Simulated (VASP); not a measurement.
# BAs (I-4m2) in VASP: a series of runs, part 2 of 2

VASP 6.6.1. The steps go on from the part before.

## (4) Single point, r2SCAN (strain +0.080 along x and y, +0.040 along z)

File POSCAR:

```
BAs
1.0
    0.0000000000      2.5832705719      2.4875938840
    2.5832705719      0.0000000000      2.4875938840
    2.5832705719      2.5832705719      0.0000000000
B As
1 1
Direct
    0.0000000000      0.0000000000      0.0000000000
    0.7500000000      0.7500000000      0.7500000000
```

File INCAR.step1:

```
SYSTEM = BAs
ALGO = Normal ; EDIFF = 1E-4
ENCUT = 520 ; GGA = PE
ISMEAR = 0 ; LASPH = .True.
LCHARG = .False. ; LREAL = .False.
LWAVE = .True. ; NBANDS = 11
NELM = 80 ; PREC = Accurate
SIGMA = 0.05
```

File INCAR.step2:

```
SYSTEM = BAs
ALGO = Normal ; EDIFF = 1E-6
ENCUT = 520 ; ISIF = 2
ISMEAR = 0 ; ISTART = 1
LASPH = .True. ; LCHARG = .True.
LELF = .True. ; LMIXTAU = .True.
LREAL = .False. ; LVHAR = .True.
LWAVE = .False. ; METAGGA = R2SCAN
NBANDS = 11 ; NELM = 80
PREC = Accurate ; SIGMA = 0.05
```

File KPOINTS:

```
k-points
0
Gamma
  10 10 10
  0 0 0
```

Potentials or basis: VASP PAW PBE potentials, release 64 (B, As).

Started as:

```console
> cat potpaw_PBE.64/B/POTCAR potpaw_PBE.64/As/POTCAR > POTCAR
> cp INCAR.step1 INCAR
> mpirun -np 1 vasp_std > vasp.out
> cp INCAR.step2 INCAR
> mpirun -np 1 vasp_std > vasp.out
```

OUTCAR:

```text
SYSTEM = BAs
   EDIFF = 1E-6
   ENCUT = 520
   ISIF = 2
   ISMEAR = 0
   ISTART = 1
   LASPH = .True.
   LREAL = .False.
   METAGGA = R2SCAN
   NELM = 80
   PREC = Accurate

 ion  position               nearest neighbor table
   1  0.000  0.000  0.000-   2 2.21   2 2.21   2 2.21   2 2.21
   2  0.750  0.750  0.750-   1 2.21   1 2.21   1 2.21   1 2.21

  LATTYP: Found a body centered tetragonal cell.
 ALAT       =     3.6532962781
 C/A-ratio  =     1.3618352823

  Lattice vectors:

 A1 = (   0.0000000000,  -2.5832705719,  -2.4875938840)
 A2 = (   0.0000000000,   2.5832705719,  -2.4875938840)
 A3 = (   2.5832705719,   0.0000000000,   2.4875938840)

Analysis of symmetry for initial positions (statically):
=====================================================================
 Subroutine PRICEL returns:
 Original cell was already a primitive cell.

 Routine SETGRP: Setting up the symmetry group for a
 body centered tetragonal supercell.

 Subroutine GETGRP returns: Found  8 space group operations
 (whereof  8 operations were pure point group operations)
 out of a pool of 16 trial point group operations.

The static configuration has the point symmetry D_2d.

Analysis of symmetry for dynamics (positions and initial velocities):
=====================================================================
 Subroutine PRICEL returns:
 Original cell was already a primitive cell.

 Routine SETGRP: Setting up the symmetry group for a
 body centered tetragonal supercell.

 Subroutine GETGRP returns: Found  8 space group operations
 (whereof  8 operations were pure point group operations)
 out of a pool of 16 trial point group operations.

The dynamic configuration has the point symmetry D_2d.

 Subroutine INISYM returns: Found  8 space group operations
 (whereof  8 operations are pure point group operations),
 and found     1 'primitive' translations

----------------------------------------------------------------------------------------

                                     Primitive cell

  volume of cell :      33.2009

  direct lattice vectors                    reciprocal lattice vectors
     0.000000000  2.583270572  2.487593884    -0.193553089  0.193553089  0.200997439
     2.583270572  0.000000000  2.487593884     0.193553089 -0.193553089  0.200997439
     2.583270572  2.583270572  0.000000000     0.193553089  0.193553089 -0.200997439

  length of vectors
     3.586280828  3.586280828  3.653296278     0.339596183  0.339596183  0.339596183

  position of ions in fractional coordinates (direct lattice)
     0.000000000  0.000000000  0.000000000
     0.750000000  0.750000000  0.750000000

  ion indices of the primitive-cell ions
   primitive index   ion index
                 1           1
                 2           2

----------------------------------------------------------------------------------------

 KPOINTS: k-points

Automatic generation of k-mesh.
 Grid dimensions read from file:
 generate k-points for:   10   10   10

 Generating k-lattice:

  Cartesian coordinates                     Fractional coordinates (reciprocal lattice)
    -0.019355309  0.019355309  0.020099744     0.100000000  0.000000000  0.000000000
[... 21 lines left out ...]
  0.500000  0.000000  0.000000      4.000000
[... 16 lines left out ...]
  0.300000  0.300000  0.000000      2.000000
  0.400000  0.300000  0.000000      8.000000
 [... further k-points ...]
   k-points           NKPTS =    102   k-points in BZ     NKDIM =    102   number of bands    NBANDS=     11
   number of dos      NEDOS =    301   number of ions     NIONS =      2
   total plane-waves  NPLWV =  21952
   dimension x,y,z NGX =    28 NGY =   28 NGZ =   28
   dimension x,y,z NGXF=    56 NGYF=   56 NGZF=   56
   ions per type =               1   1
   NGX,Y,Z   is equivalent  to a cutoff of  12.98, 12.98, 12.74 a.u.
   NGXF,Y,Z  is equivalent  to a cutoff of  25.96, 25.96, 25.48 a.u.
 SYSTEM =  BAs
   PREC   = accura    normal or accurate (medium, high low for compatibility)
   ISTART =      1    job   : 0-new  1-cont  2-samecut
   ICHARG =      0    charge: 1-file 2-atom 10-const
   ISPIN  =      1    spin polarized calculation?
   LNONCOLLINEAR =      F non collinear calculations
   LSORBIT =      F    spin-orbit coupling
   LASPH  =      T    aspherical Exc in radial PAW
   ENCUT  =  520.0 eV  38.22 Ry    6.18 a.u.   6.67  6.67  6.79*2*pi/ulx,y,z
   NELM   =     80;   NELMIN=  2; NELMDL=  0     # of ELM steps
   EDIFF  = 0.1E-05   stopping-criterion for ELM
   LREAL  =      F    real-space projection
   EDIFFG = 0.1E-04   stopping-criterion for IOM
   NSW    =      0    number of steps for IOM
   IBRION =     -1    ionic relax: 0-MD 1-quasi-New 2-CG
   NFREE  =      0    steps in history (QN), initial steepest desc. (CG)
   ISIF   =      2    stress and relaxation
   ISYM   =      2    0-nonsym 1-usesym 2-fastsym
   POTIM  = 0.5000    time-step for ionic-motion
   TEBEG  =    0.0;   TEEND  =   0.0 temperature during run
   PSTRESS=    0.0 pullay stress
   NELECT =       8.0000    total number of electrons
   NUPDOWN=      -1.0000    fix difference up-down
   EMIN   =  10.00;   EMAX   =-10.00  energy-range for DOS
   EFERMI =   0.00;   METHOD = LEGACY
   ISMEAR =     0;   SIGMA  =   0.05  broadening in eV -4-tet -1-fermi 0-gaus
   EFERMI_NEDOS =   21; number of points for ismear=-14 and -15
   IALGO  =     38    algorithm
   IMIX   =      4    mixing-type and parameters
     AMIX     =   0.40;   BMIX     =  1.00
     AMIX_MAG =   1.60;   BMIX_MAG =  1.00
  volume/ion in A,a.u.               =      16.60       112.03
  Fermi-wavevector in a.u.,A,eV,Ry     =   1.018721  1.925103 14.120012  1.037792
  Thomas-Fermi vector in A             =   2.152194
   LORBIT       =      0    0 simple, 1 ext, 2 COOP (PROOUT), +10 PAW based schemes
   METAGGA = R2SCAN    functional components
   LHFCALC =     F    Hartree Fock is set to
   AEXX    =    0.0000 exact exchange contribution
   IVDW    =     0    specifies the selected vdW correction
   LEPSILON=     F    determine dielectric tensor
   LRPA    =     F    only Hartree local field effects (RPA)
 non-spin polarized calculation
 Gauss-broadening in eV      SIGMA  =   0.05
  energy-cutoff  :      520.00
  volume of cell :       33.20
 maximum number of plane-waves:       925
   NGX = 13   NGY = 13   NGZ = 13

 number of electron       7.9999999 magnetization

 Free energy of the ion-electron system (eV)
  ---------------------------------------------------
  ext. energy  EPLUGINS =         0.00000000
  ---------------------------------------------------
  free energy    TOTEN  =       -21.85192878 eV

  energy without entropy =      -21.85192878  energy(sigma->0) =      -21.85192878

 E-fermi :   4.4522     XC(G=0): -10.2643

 val. band max:        4.2116584707   @ k =   0.0000   0.0000   0.0000
 cond. band min:       5.2476656899   @ k =   0.4000   0.4000   0.0000
 fundamental gap:      1.0360072192
 Fermi energy:         4.4522287037

 k-point     1 :       0.0000    0.0000    0.0000
  band No.  band energies     occupation
      1     -10.4460      2.00000
      2       3.8856      2.00000
      3       3.8857      2.00000
      4       4.2117      2.00000
      5       6.6566      0.00000
      6       7.0766      0.00000
      7       7.3301      0.00000
      8       7.3301      0.00000
      9      13.3950      0.00000
     10      16.2617      0.00000
     11      17.0908      0.00000
[... 309 lines left out ...]
 k-point    24 :       0.4000    0.3000    0.0000
  band No.  band energies     occupation
      1      -8.1013      2.00000
      2      -2.1796      2.00000
      3       0.5114      2.00000
      4       0.8280      2.00000
      5       5.6878      0.00000
      6       7.3554      0.00000
      7      12.1276      0.00000
      8      12.3597      0.00000
      9      15.4104      0.00000
     10      18.5807      0.00000
     11      19.1751      0.00000

 [... further k-points ...]

------------------------ aborting loop because EDIFF is reached ----------------------------------------

  FORCE on cell =-STRESS in cart. coord.  units (eV):
  Direction    XX          YY          ZZ          XY          YZ          ZX
  --------------------------------------------------------------------------------------
  -------------------------------------------------------------------------------------
  Total       -4.2125349     -4.2125349     -2.8799046      0.0000000      0.0000000      0.0000000
  in kB     -203.2847602   -203.2847602   -138.9758743      0.0000000      0.0000000      0.0000000
  external PRESSURE =    -181.8484649 kB  Pullay stress =       0.0000000 kB

 VOLUME and BASIS-vectors are now :
 -----------------------------------------------------------------------------
  energy-cutoff  :      520.00
  volume of cell :       33.20
      direct lattice vectors                 reciprocal lattice vectors
     0.000000000  2.583270572  2.487593884    -0.193553089  0.193553089  0.200997439
     2.583270572  0.000000000  2.487593884     0.193553089 -0.193553089  0.200997439
     2.583270572  2.583270572  0.000000000     0.193553089  0.193553089 -0.200997439

 POSITION                                       TOTAL-FORCE (eV/Angst)
 -----------------------------------------------------------------------------------
      0.00000      0.00000      0.00000        -0.000000     -0.000000      0.000000
      3.87491      3.87491      3.73139         0.000000      0.000000      0.000000
 -----------------------------------------------------------------------------------
    total drift:                               -0.000000     -0.000000     -0.000000

  FREE ENERGIE OF THE ION-ELECTRON SYSTEM (eV)
  ---------------------------------------------------
  free  energy   TOTEN  =       -21.8519287765 eV

  energy  without entropy=      -21.8519287765  energy(sigma->0) =      -21.85192878
```

Run time: 1.7 min. Hardware: 1 thread of AMD EPYC 7R13 (Zen 3), shared host; peak memory 0.16 GiB.

Results:

* Free energy: -21.8519 eV
* Pressure: -18.2 GPa
* Band gap on the k mesh: 1.04 eV (least direct gap 2.44 eV)

Caveat: the cell differs from its parent crystal (strain +0.080 along x and y, +0.040 along z); the stress differs along the axes, from -20 to -14 GPa; the PAW data sets were made with another functional, which shifts forces and pressure a little. A k mesh can miss the band edges.

## (5) The runs side by side

| cell | gap on the mesh (eV) | pressure (GPa) |
| --- | --- | --- |
| a = 3.456, b = 3.456, c = 3.653 Å, angles 58.1, 58.1, 63.8°, 2 atoms | none | -12.5 |
| a = 3.521, b = 3.521, c = 3.653 Å, angles 58.7, 58.7, 62.5°, 2 atoms | 0.47 | -15.7 |
| a = 3.586, b = 3.586, c = 3.653 Å, angles 59.4, 59.4, 61.2°, 2 atoms | 1.04 | -18.2 |

Alike in all rows: task single point; level r2SCAN; potentials or basis VASP PAW PBE potentials, release 64 (B, As); no spin polarisation; k mesh 10 × 10 × 10; cutoff (eV) 520; smearing gaussian 0.05 eV.

Caveats: the PAW data sets were made with another functional, which shifts forces and pressure a little; semilocal functionals underestimate gaps, and a narrow one can read as zero (at least some runs); the stress differs along the axes, from -19 to 0 GPa (at least some runs); the stress differs along the axes, from -20 to -7 GPa (at least some runs); the stress differs along the axes, from -20 to -14 GPa (at least some runs).

Total energies depend on the potentials used, so only differences within one code and one set of settings carry meaning.

The gap in the log of VASP goes by the Fermi energy; the results here count the filled bands.